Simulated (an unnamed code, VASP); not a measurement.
## TaF3 in VASP and in the unnamed code

File INCAR:

```
SYSTEM = TaF3
  PREC = Accurate
  ENCUT = 600
  EDIFF = 1E-6
  ISMEAR = -1
  SIGMA = 0.1
  LREAL = .FALSE.
  LASPH = .TRUE.
  NELM = 120
  ALGO = Normal
  ISIF = 2
  LWAVE = .FALSE.
  LCHARG = .FALSE.
  GGA = PE
  NBANDS = 24
  GGA_COMPAT = .FALSE.
```

The input KPOINTS:

```
Automatic mesh
0
G
  3 3 3
  0 0 0
```

POSCAR

```
TaF3
1.0
    3.9012000000      0.0000000000      0.0000000000
    0.0000000000      3.9012000000      0.0000000000
    0.0000000000      0.0000000000      3.9012000000
Ta F
1 3
Direct
   -0.0026548556      0.0001303907      0.0011703497
    0.5150296500      0.0017916595      0.0021776599
   -0.0095035724      0.4914309729     -0.0136360076
    0.0197589969      0.0055357075      0.5003115956
```

Input for the unnamed code:

```yaml
crystal:
  lattice:
    - [3.9012, 0.0, 0.0]
    - [0.0, 3.9012, 0.0]
    - [0.0, 0.0, 3.9012]
  atoms:
    - { symbol: Ta, position: [-0.0026548555551381943, 0.00013039068156402926, 0.0011703496845537262] }
    - { symbol: F, position: [0.5150296500047968, 0.0017916595302179142, 0.0021776598830484917] }
    - { symbol: F, position: [-0.00950357237699374, 0.49143097286557275, -0.01363600757638455] }
    - { symbol: F, position: [0.019758996912093384, 0.005535707477086249, 0.5003115956022071] }
kpoints:
  mp_grid:
    grid: [3, 3, 3]
hamiltonian:
  xc: pbe
scf:
  occupations:
    method: fermi_dirac
output:
  forces: true
```

Alike in both runs: task single point; functional PBE; k mesh 3 × 3 × 3; no spin polarisation.

|  | VASP | unnamed code |
| --- | --- | --- |
| version | VASP 6.6.1 | unnamed code |
| potentials or method | VASP PAW PBE potentials, release 64 (Ta_pv, F) | plane waves, PAW |
| plane-wave cutoff (eV) | 600 | 420 |
| occupations | fermi-dirac, width 0.1 eV | fermi-dirac |
| valence electrons in the cell | 32 | 34 |

The unnamed code gave:

```
rms of the force components (eV/Å) : 1.133
```

Task: What did VASP give for the same quantities?

Result: rms of the force components (eV/Å): 1.184.

Atom by atom the forces differ by 0.051 eV/Å (rms over components). VASP's potentials hold 32 valence electrons a cell and the unnamed code's 34, so a difference there can come from the potentials and not from the codes.

The k mesh is coarse, so the values compare programs but aren't converged. Neither program's run includes spin-orbit coupling.
